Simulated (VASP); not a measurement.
Runs of VASP 6.6.1 on I2. The cell holds a molecule in a box, 2 atoms: a = 12.980 Å, b = 13.480 Å, c = 13.980 Å, α = 90.00°, β = 90.00°, γ = 90.00°. 

| level | potentials or basis | gap on the mesh (eV) | largest force (eV/Å) |
| --- | --- | --- | --- |
| revPBE+D3(BJ) | VASP PAW PBE potentials, release 64 (I) | (a) | 0.07 |
| PBEsol | VASP PAW PBE potentials, release 64 (I) | 1.79 | 0.30 |
| RPBE | VASP PAW PBE potentials, release 64 (I) | 1.85 | 0.11 |
| PBE | VASP PAW PBE potentials, release 64 (I) | 1.81 | 0.04 |
| LDA | VASP PAW LDA potentials, release 64 (I) | 1.73 | 0.46 |
| PBE+D4 | VASP PAW PBE potentials, release 64 (I) | 1.81 | 0.04 |

Alike in all rows: task single point; no spin polarisation; cell as given; k mesh 1 × 1 × 1; cutoff (eV) 400; smearing gaussian 0.005 eV.

Task: Fill in the values left out.

Result: (a) 1.84.

Caveats: spin-orbit coupling is left out, which moves the levels of the heavy elements; the PAW data sets were made with another functional, which shifts forces and pressure a little (at least some runs).

A k mesh can miss the band edges, and the runs leave out spin-orbit coupling on I.

Timing: 6 timed runs behind this (inputs of 2 atoms) took 99 s to 2.5 min of wall time each (median 1.9 min), on one MPI rank of Intel Xeon (Emerald Rapids) or Intel Xeon 8481C. Of these: revPBE+D3(BJ) single point, 99 s; PBE single point, 2.5 min. This isn't a like-for-like benchmark. The hosts were shared with other jobs, which can slow a run.
